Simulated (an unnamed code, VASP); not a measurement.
**Two plane-wave programs on Li3V**

```
Li V
1.0
     0.00000    3.31887    3.31887
     3.31887    0.00000    3.31887
     3.31887    3.31887    0.00000
Li V
3 1
Direct
  0.50000 0.50000 0.50000
  0.25000 0.25000 0.25000
  0.75000 0.75000 0.75000
  0.00000 0.00000 0.00000
```

Change from the starting cell: species swapped into the Ni3Sn type (Fm-3m, No. 225).

Alike in both runs: functional PBE; k mesh 12 × 12 × 12; occupations gaussian, width 0.1 eV; collinear spin.

The unnamed code relaxed the structure, and its values are those at the end. VASP's run is a single point on that final structure, the one shown.

|  | VASP | unnamed code |
| --- | --- | --- |
| version | VASP 6.6.1 | unnamed code |
| potentials or method | VASP PAW PBE potentials, release 64 (Li_sv, V_sv) | scalar-relativistic, plane waves, PAW |
| plane-wave cutoff (eV) | 750 | 420 |
| valence electrons in the cell | 22 | 22 |

|  | VASP | unnamed code | unnamed code less VASP |
| --- | --- | --- | --- |
| gap on the k mesh at the Fermi level (eV) | none | none | - |
| pressure (GPa) | -0.1 | 0.0 | +0.12 |
| net moment per atom (μB) | 1.03 | 1.03 | -0.001 |
| size of the moment on the site where the two differ most (μB) | 0.02 | 0.12 | +0.098 |

Site moments also hang on the region over which each program counts them. A gap of «none» marks a metal or a gap that the smearing closes. With one functional, cell and mesh, what is left measures potentials, basis and numerics. The unnamed code's warnings: given moment on shells.

Cost of the runs:

- unnamed code: 12 s of wall time on 1 thread of an Intel Xeon 6975P-C (Granite Rapids), started by `dft run input.yaml --threads 1 --pin off --max-ram 2048MiB --backend cpu --events-out ev --progress --plain --runs-dir out`.

Each run was timed once on a shared host, so it is rough. The unnamed code's time covers its whole relaxation, of 2 steps. The unnamed code was a development build. These times show the scale of the cost.
